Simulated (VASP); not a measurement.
The system is NdNb.

```
CELL_PARAMETERS angstrom
0.00000 2.90741 2.90741
2.90741 0.00000 2.90741
2.90741 2.90741 0.00000
ATOMIC_POSITIONS crystal
Nd 0.00000 0.00000 0.00000
Nb 0.50000 0.50000 0.50000
```

```yaml
Program: VASP 6.6.1
Task: relaxation of cell and atoms
Functional: PBE
Potentials_or_basis: VASP PAW PBE potentials, release 64 (Nd, Nb_sv)
Cutoff: 600 eV
k_mesh: 6 × 6 × 6
Occupations: gaussian, width 0.1 eV
Spin: no spin polarisation
```

At the start: pressure -6.6 GPa; volume 24.58 Å³/atom.

Problem. How do energy, volume and symmetry change on relaxing?

Solution. Over 5 steps the energy falls by 69.2 meV/atom and the volume is 21.67 Å³/atom (-11.8 %); space group Fm-3m (No. 225, to 0.05 Å).

The path:
| step | energy change (eV) | largest force (eV/Å) | pressure (GPa) | volume (Å³) |
| --- | --- | --- | --- | --- |
| 1 | 0.0000 | 0.0000 | -6.60 | 49.15 |
| 2 | -0.1348 | 0.0000 | 1.54 | 42.29 |
| 3 | -0.1385 | 0.0000 | 0.48 | 43.18 |
| 4 | -0.1378 | 0.0000 | -0.53 | 43.53 |
| 5 | -0.1383 | 0.0000 | -0.25 | 43.35 |

Final structure:
```
Nd Nb
1.0
     0.00000    2.78810    2.78810
     2.78810    0.00000    2.78810
     2.78810    2.78810    0.00000
Nd Nb
1 1
Direct
  0.00000 0.00000 0.00000
  0.50000 0.50000 0.50000
```

Caveat: without U or exact exchange the f levels are misplaced, which can close gaps and shift moments and volumes.

Run time: the PBE cell relaxation behind this (2 atoms in its input) needed 3.7 min of wall time on one MPI rank of Intel Xeon Platinum 8259CL (Skylake/Cascade Lake). The command was `mpirun -np 1 vasp_std > vasp.out`. The host was shared with other jobs, which can slow a run.
